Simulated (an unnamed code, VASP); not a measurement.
## Two plane-wave programs on SiGeF2

```
CELL_PARAMETERS angstrom
3.99921 0.00000 0.00000
-1.99961 3.46342 0.00000
0.00000 0.00000 31.50440
ATOMIC_POSITIONS crystal
Si 0.33333 0.66667 0.32827
Ge 0.66667 0.33333 0.30706
F 0.33333 0.66667 0.37938
F 0.66667 0.33333 0.25178
```

Change from the starting cell: strain -1.0%.

Alike in both runs: task single point; functional HSE06; k mesh 6 × 6 × 1; no spin polarisation.

|  | VASP | unnamed code |
| --- | --- | --- |
| version | VASP 6.6.1 | unnamed code |
| potentials or method | VASP PAW PBE potentials, release 64 (Si, Ge_d, F) | plane waves, PAW |
| plane-wave cutoff (eV) | 520 | 420 |
| occupations | gaussian, width 0.01 eV | fixed |
| valence electrons in the cell | 32 | 32 |

The unnamed code gave:

```
gap on the k mesh at the Fermi level (eV) : 1.54
rms of the force components (eV/Å)        : 0.054
```

Q: Which values does VASP return?

A: gap on the k mesh at the Fermi level (eV): 1.54; rms of the force components (eV/Å): 0.058.

Atom by atom the forces differ by 0.098 eV/Å (rms over components). The unnamed code's warnings: stress exchange threshold loose, stress scf threshold loose, xc potential rough in thin density.

Time and hardware:

|  | VASP | unnamed code |
| --- | --- | --- |
| wall time | not given | 152 s |
| run on | 4 cores (one MPI rank each) | 4 threads |
| processor | Intel Xeon Platinum 8488C (Sapphire Rapids) | Arm Neoverse V2 |
| launch command | `mpirun -np 4 vasp_std > vasp.out` | `dft run input.yaml --threads 4 --pin off --max-ram 5529MiB --backend cpu --events-out ev --progress --plain --runs-dir out` |

Each run was timed once on a host shared with other jobs, which can slow it. A time includes anything else that the run computed. The unnamed code was a development build. These times show the scale of the cost.
